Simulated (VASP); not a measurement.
# CdTe (Cmcm) in VASP: notebook

The runs below take CdTe through single point, with PBEsol.

All numbers are computed with VASP 6.6.1; they aren't measurements. Logs are shortened: lines on timing, memory, paths and dates and some standing lists are left out, and cuts for length are marked.

### 1 The cell of the first run

Symmetry: Cmcm, No. 63, orthorhombic system. Conventional cell: a = 6.008 Å, b = 6.065 Å, c = 6.091 Å, α = 90.00°, β = 90.00°, γ = 90.00°. Cd (site symmetry m2m) has 6 Te at 2.97 to 3.10 Å within 3.9 Å. Within 3.9 Å of Te (site symmetry m2m) lie 6 Cd at 2.97 to 3.10 Å.

### 2 Single point, PBEsol (equal xx and yy strain of -2 %)

INCAR

```
SYSTEM = CdTe
ALGO = Normal
EDIFF = 1E-6
ENCUT = 520
GGA = PS
ISIF = 2
ISMEAR = -1
LASPH = .TRUE.
LCHARG = .FALSE.
LREAL = .FALSE.
LWAVE = .FALSE.
NBANDS = 26
NELM = 80
PREC = Accurate
SIGMA = 0.05
```

KPOINTS

```
k-points
0
G
  9 9 6
  0 0 0
```

POSCAR

```
CdTe
1.0
    3.0039851800     -3.0327168200      0.0000000000
    3.0039851800      3.0327168200      0.0000000000
    0.0000000000      0.0000000000      6.0906520000
Cd Te
2 2
Direct
    0.2770300000      0.7229700000      0.7500000000
    0.7229700000      0.2770300000      0.2500000000
    0.7661370000      0.2338630000      0.7500000000
    0.2338630000      0.7661370000      0.2500000000
```

Potentials or basis: VASP PAW PBE potentials, release 64 (Cd, Te).

The run is started by

```console
> cat potpaw_PBE.64/Cd/POTCAR potpaw_PBE.64/Te/POTCAR > POTCAR
> mpirun -np 1 vasp_std > vasp.out
```

OUTCAR:

```text
SYSTEM = CdTe
   EDIFF = 1E-6
   ENCUT = 520
   GGA = PS
   ISIF = 2
   ISMEAR = -1
   LASPH = .TRUE.
   LREAL = .FALSE.
   NELM = 80
   PREC = Accurate

 ion  position               nearest neighbor table
   1  0.277  0.723  0.750-   3 2.97   3 3.00   3 3.00   4 3.06   4 3.06   3 3.10
   2  0.723  0.277  0.250-   4 2.97   4 3.00   4 3.00   3 3.06   3 3.06   4 3.10
   3  0.766  0.234  0.750-   1 2.97   1 3.00   1 3.00   2 3.06   2 3.06   1 3.10
   4  0.234  0.766  0.250-   2 2.97   2 3.00   2 3.00   1 3.06   1 3.06   2 3.10

  LATTYP: Found a base centered orthorhombic cell.
 ALAT       =     6.0079703600
 B/A-ratio  =     1.0095645079
 C/A-ratio  =     1.0137619920

  Lattice vectors:

 A1 = (   3.0039851800,  -3.0327168200,   0.0000000000)
 A2 = (   3.0039851800,   3.0327168200,   0.0000000000)
 A3 = (   0.0000000000,   0.0000000000,   6.0906520000)

Analysis of symmetry for initial positions (statically):
=====================================================================
 Subroutine PRICEL returns:
 Original cell was already a primitive cell.

 Routine SETGRP: Setting up the symmetry group for a
 base centered orthorhombic supercell.

 Subroutine GETGRP returns: Found  8 space group operations
 (whereof  4 operations were pure point group operations)
 out of a pool of  8 trial point group operations.

The static configuration has the point symmetry C_2h.
 The point group associated with its full space group is D_2h.

Analysis of symmetry for dynamics (positions and initial velocities):
=====================================================================
 Subroutine PRICEL returns:
 Original cell was already a primitive cell.

 Routine SETGRP: Setting up the symmetry group for a
 base centered orthorhombic supercell.

 Subroutine GETGRP returns: Found  8 space group operations
 (whereof  4 operations were pure point group operations)
 out of a pool of  8 trial point group operations.

The dynamic configuration has the point symmetry C_2h.
 The point group associated with its full space group is D_2h.

 Subroutine INISYM returns: Found  8 space group operations
 (whereof  4 operations are pure point group operations),
 and found     1 'primitive' translations

----------------------------------------------------------------------------------------

                                     Primitive cell

  volume of cell :     110.9746

  direct lattice vectors                    reciprocal lattice vectors
     3.003985180 -3.032716820  0.000000000     0.166445561 -0.164868674  0.000000000
     3.003985180  3.032716820  0.000000000     0.166445561  0.164868674  0.000000000
     0.000000000  0.000000000  6.090652000     0.000000000  0.000000000  0.164186035

  length of vectors
     4.268641268  4.268641268  6.090652000     0.234277196  0.234277196  0.164186035

  position of ions in fractional coordinates (direct lattice)
     0.277030000  0.722970000  0.750000000
     0.722970000  0.277030000  0.250000000
     0.766137000  0.233863000  0.750000000
     0.233863000  0.766137000  0.250000000

  ion indices of the primitive-cell ions
   primitive index   ion index
                 1           1
                 2           2
                 3           3
                 4           4

----------------------------------------------------------------------------------------

 KPOINTS: k-points

Automatic generation of k-mesh.
 Grid dimensions read from file:
 generate k-points for:    9    9    6

 Generating k-lattice:

  Cartesian coordinates                     Fractional coordinates (reciprocal lattice)
     0.018493951 -0.018318742  0.000000000     0.111111111  0.000000000  0.000000000
     0.018493951  0.018318742  0.000000000     0.000000000  0.111111111  0.000000000
     0.000000000  0.000000000  0.027364339     0.000000000  0.000000000  0.166666667

  Length of vectors
     0.026030800  0.026030800  0.027364339

  Shift w.r.t. Gamma in fractional coordinates (k-lattice)
     0.000000000  0.000000000  0.000000000

 Subroutine IBZKPT returns following result:
 ===========================================

 Found    100 irreducible k-points:

 Following reciprocal coordinates:
            Coordinates               Weight
  0.000000  0.000000  0.000000      1.000000
  0.111111 -0.000000  0.000000      4.000000
  0.222222  0.000000  0.000000      4.000000
  0.333333  0.000000  0.000000      4.000000
  0.444444  0.000000  0.000000      4.000000
  0.111111  0.111111  0.000000      2.000000
[... 16 lines left out ...]
 -0.333333  0.333333  0.000000      2.000000
  0.444444  0.444444  0.000000      2.000000
 [... further k-points ...]
   k-points           NKPTS =    100   k-points in BZ     NKDIM =    100   number of bands    NBANDS=     26
   number of dos      NEDOS =    301   number of ions     NIONS =      4
   total plane-waves  NPLWV =  49152
   dimension x,y,z NGX =    32 NGY =   32 NGZ =   48
   dimension x,y,z NGXF=    64 NGYF=   64 NGZF=   96
   ions per type =               2   2
   NGX,Y,Z   is equivalent  to a cutoff of  12.46, 12.46, 13.10 a.u.
   NGXF,Y,Z  is equivalent  to a cutoff of  24.93, 24.93, 26.20 a.u.
 SYSTEM =  CdTe
   PREC   = accura    normal or accurate (medium, high low for compatibility)
   ISTART =      0    job   : 0-new  1-cont  2-samecut
   ICHARG =      2    charge: 1-file 2-atom 10-const
   ISPIN  =      1    spin polarized calculation?
   LNONCOLLINEAR =      F non collinear calculations
   LSORBIT =      F    spin-orbit coupling
   LASPH  =      T    aspherical Exc in radial PAW
   ENCUT  =  520.0 eV  38.22 Ry    6.18 a.u.   7.94  7.94 11.32*2*pi/ulx,y,z
   NELM   =     80;   NELMIN=  2; NELMDL= -5     # of ELM steps
   EDIFF  = 0.1E-05   stopping-criterion for ELM
   LREAL  =      F    real-space projection
   EDIFFG = 0.1E-04   stopping-criterion for IOM
   NSW    =      0    number of steps for IOM
   IBRION =     -1    ionic relax: 0-MD 1-quasi-New 2-CG
   NFREE  =      0    steps in history (QN), initial steepest desc. (CG)
   ISIF   =      2    stress and relaxation
   ISYM   =      2    0-nonsym 1-usesym 2-fastsym
   POTIM  = 0.5000    time-step for ionic-motion
   TEBEG  =    0.0;   TEEND  =   0.0 temperature during run
   PSTRESS=    0.0 pullay stress
   NELECT =      36.0000    total number of electrons
   NUPDOWN=      -1.0000    fix difference up-down
   EMIN   =  10.00;   EMAX   =-10.00  energy-range for DOS
   EFERMI =   0.00;   METHOD = LEGACY
   ISMEAR =    -1;   SIGMA  =   0.05  broadening in eV -4-tet -1-fermi 0-gaus
   EFERMI_NEDOS =   21; number of points for ismear=-14 and -15
   IALGO  =     38    algorithm
   IMIX   =      4    mixing-type and parameters
     AMIX     =   0.40;   BMIX     =  1.00
     AMIX_MAG =   1.60;   BMIX_MAG =  1.00
  volume/ion in A,a.u.               =      27.74       187.22
  Fermi-wavevector in a.u.,A,eV,Ry     =   1.124867  2.125690 17.215803  1.265326
  Thomas-Fermi vector in A             =   2.261541
   LORBIT       =      0    0 simple, 1 ext, 2 COOP (PROOUT), +10 PAW based schemes
   GGA     = PS    functional components
   LHFCALC =     F    Hartree Fock is set to
   AEXX    =    0.0000 exact exchange contribution
   IVDW    =     0    specifies the selected vdW correction
   LEPSILON=     F    determine dielectric tensor
   LRPA    =     F    only Hartree local field effects (RPA)
 non-spin polarized calculation
  energy-cutoff  :      520.00
  volume of cell :      110.97
 maximum number of plane-waves:      3013
   NGX = 15   NGY = 15   NGZ = 23

 number of electron      35.9999995 magnetization

 Free energy of the ion-electron system (eV)
  ---------------------------------------------------
  ext. energy  EPLUGINS =         0.00000000
  ---------------------------------------------------
  free energy    TOTEN  =       -10.47182679 eV

  energy without entropy =      -10.45667495  energy(sigma->0) =      -10.46425087

 E-fermi :   4.0263     XC(G=0): -10.0026

 val. band max:        4.0147025129   @ k =   0.2222   0.2222   0.3333
 cond. band min:       4.0402211326   @ k =  -0.3333   0.3333   0.0000
 fundamental gap:      0.0255186197
 Fermi energy:         4.0263276848

 k-point     1 :       0.0000    0.0000    0.0000
  band No.  band energies     occupation
      1      -7.7314      2.00000
      2      -6.8424      2.00000
      3      -4.2889      2.00000
      4      -4.2615      2.00000
      5      -4.2384      2.00000
      6      -4.2215      2.00000
[... 18 lines left out ...]
     25      11.6424      0.00000
     26      11.8546      0.00000

 k-point     2 :       0.1111   -0.0000    0.0000
  band No.  band energies     occupation
      1      -7.6617      2.00000
      2      -6.8077      2.00000
      3      -4.2829      2.00000
      4      -4.2775      2.00000
      5      -4.2532      2.00000
      6      -4.2276      2.00000
[... 18 lines left out ...]
     25      11.1277      0.00000
     26      11.8328      0.00000

 k-point     3 :       0.2222    0.0000    0.0000
  band No.  band energies     occupation
      1      -7.4639      2.00000
      2      -6.7226      2.00000
      3      -4.3225      2.00000
      4      -4.3052      2.00000
      5      -4.2669      2.00000
      6      -4.2543      2.00000
[... 18 lines left out ...]
     25      11.3353      0.00000
     26      11.3383      0.00000

 k-point     4 :       0.3333    0.0000    0.0000
  band No.  band energies     occupation
      1      -7.1782      2.00000
      2      -6.6471      2.00000
      3      -4.3700      2.00000
      4      -4.3628      2.00000
      5      -4.2943      2.00000
      6      -4.2553      2.00000
[... 18 lines left out ...]
     25      10.1396      0.00000
     26      11.5037      0.00000

 k-point     5 :       0.4444    0.0000    0.0000
  band No.  band energies     occupation
      1      -6.8904      2.00000
      2      -6.6692      2.00000
      3      -4.3989      2.00000
      4      -4.3959      2.00000
      5      -4.3118      2.00000
      6      -4.2784      2.00000
[... 18 lines left out ...]
     25       9.9183      0.00000
     26      10.8273      0.00000

 k-point     6 :       0.1111    0.1111    0.0000
  band No.  band energies     occupation
      1      -7.5931      2.00000
      2      -6.7760      2.00000
      3      -4.3093      2.00000
      4      -4.2732      2.00000
      5      -4.2614      2.00000
      6      -4.2314      2.00000
[... 427 lines left out ...]
 k-point    21 :       0.4444    0.3333    0.0000
  band No.  band energies     occupation
      1      -6.8587      2.00000
      2      -6.7725      2.00000
      3      -4.2750      2.00000
      4      -4.2557      2.00000
      5      -4.2469      2.00000
      6      -4.2043      2.00000
[... 18 lines left out ...]
     25      12.6594      0.00000
     26      12.9156      0.00000

 k-point    22 :      -0.4444    0.3333    0.0000
  band No.  band energies     occupation
      1      -6.8741      2.00000
      2      -6.7670      2.00000
      3      -4.2706      2.00000
      4      -4.2595      2.00000
      5      -4.2410      2.00000
      6      -4.2080      2.00000
[... 18 lines left out ...]
     25      12.6960      0.00000
     26      13.0135      0.00000

 k-point    23 :      -0.3333    0.3333    0.0000
  band No.  band energies     occupation
      1      -6.9749      2.00000
      2      -6.7147      2.00000
      3      -4.2853      2.00000
      4      -4.2606      2.00000
      5      -4.2445      2.00000
      6      -4.2031      2.00000
[... 18 lines left out ...]
     25      12.1052      0.00000
     26      12.1319      0.00000

 k-point    24 :       0.4444    0.4444    0.0000
  band No.  band energies     occupation
      1      -6.8400      2.00000
      2      -6.8151      2.00000
      3      -4.2817      2.00000
      4      -4.2718      2.00000
      5      -4.2058      2.00000
      6      -4.1861      2.00000
[... 18 lines left out ...]
     25      13.2591      0.00000
     26      13.3139      0.00000

 [... further k-points ...]

------------------------ aborting loop because EDIFF is reached ----------------------------------------

  FORCE on cell =-STRESS in cart. coord.  units (eV):
  Direction    XX          YY          ZZ          XY          YZ          ZX
  --------------------------------------------------------------------------------------
  -------------------------------------------------------------------------------------
  Total       -0.6384384     -0.7760087     -1.1298979      0.0000000      0.0000000      0.0000000
  in kB       -9.2173520    -11.2035008    -16.3127185      0.0000000      0.0000000      0.0000000
  external PRESSURE =     -12.2445238 kB  Pullay stress =       0.0000000 kB

 VOLUME and BASIS-vectors are now :
 -----------------------------------------------------------------------------
  energy-cutoff  :      520.00
  volume of cell :      110.97
      direct lattice vectors                 reciprocal lattice vectors
     3.003985180 -3.032716820  0.000000000     0.166445561 -0.164868674  0.000000000
     3.003985180  3.032716820  0.000000000     0.166445561  0.164868674  0.000000000
     0.000000000  0.000000000  6.090652000     0.000000000  0.000000000  0.164186035

 POSITION                                       TOTAL-FORCE (eV/Angst)
 -----------------------------------------------------------------------------------
      3.00399      1.35241      4.56799         0.000000      0.082287      0.000000
      3.00399     -1.35241      1.52266         0.000000     -0.082287      0.000000
      3.00399     -1.61424      4.56799         0.000000      0.008747     -0.000000
      3.00399      1.61424      1.52266         0.000000     -0.008747      0.000000
 -----------------------------------------------------------------------------------
    total drift:                                0.000000      0.000000      0.000000

  FREE ENERGIE OF THE ION-ELECTRON SYSTEM (eV)
  ---------------------------------------------------
  free  energy   TOTEN  =       -10.4718267883 eV

  energy  without entropy=      -10.4566749538  energy(sigma->0) =      -10.46425087
```

Wall time 1.7 min (1 thread of Intel Xeon 6975P-C (Granite Rapids), shared host); peak memory 0.39 GiB.

What came out:

| Quantity | Value |
| --- | --- |
| Free energy | -10.4718 eV |
| Pressure | -1.2 GPa |
| Largest force | 0.082 eV/Å |
| Band gap on the k mesh | zero (bands 18 and 19 overlap by 1.29 eV) |

Forces in eV/Å, atoms in the order of the input:
```
Cd   0.000  0.082  0.000
Cd   0.000 -0.082  0.000
Te   0.000  0.009  0.000
Te   0.000 -0.009  0.000
```

Levels at points of the mesh, in eV from the Fermi level:
| k point | band 14 | band 15 | band 16 | band 17 | band 18 | band 19 | band 20 | band 21 | band 22 | band 23 |
| --- | --- | --- | --- | --- | --- | --- | --- | --- | --- | --- |
| (0.00, 0.00, 0.00) | -2.14 | -2.09 | -1.29 | -0.54 | -0.42 | -0.35 | 0.38 | 4.19 | 6.96 | 7.02 |
| (0.00, 0.00, 0.50) | -2.84 | -1.39 | -1.39 | -1.33 | -1.33 | 1.47 | 1.47 | 4.98 | 4.98 | 5.69 |

Caveat: the cell differs from its parent crystal (equal xx and yy strain of -2 %); the PAW data sets were made with another functional, which shifts forces and pressure a little; spin-orbit coupling is left out, which moves the levels of the heavy elements.

(Continued in part 2 of 2.)

The gap in the log of VASP goes by the Fermi energy; the results here count the filled bands.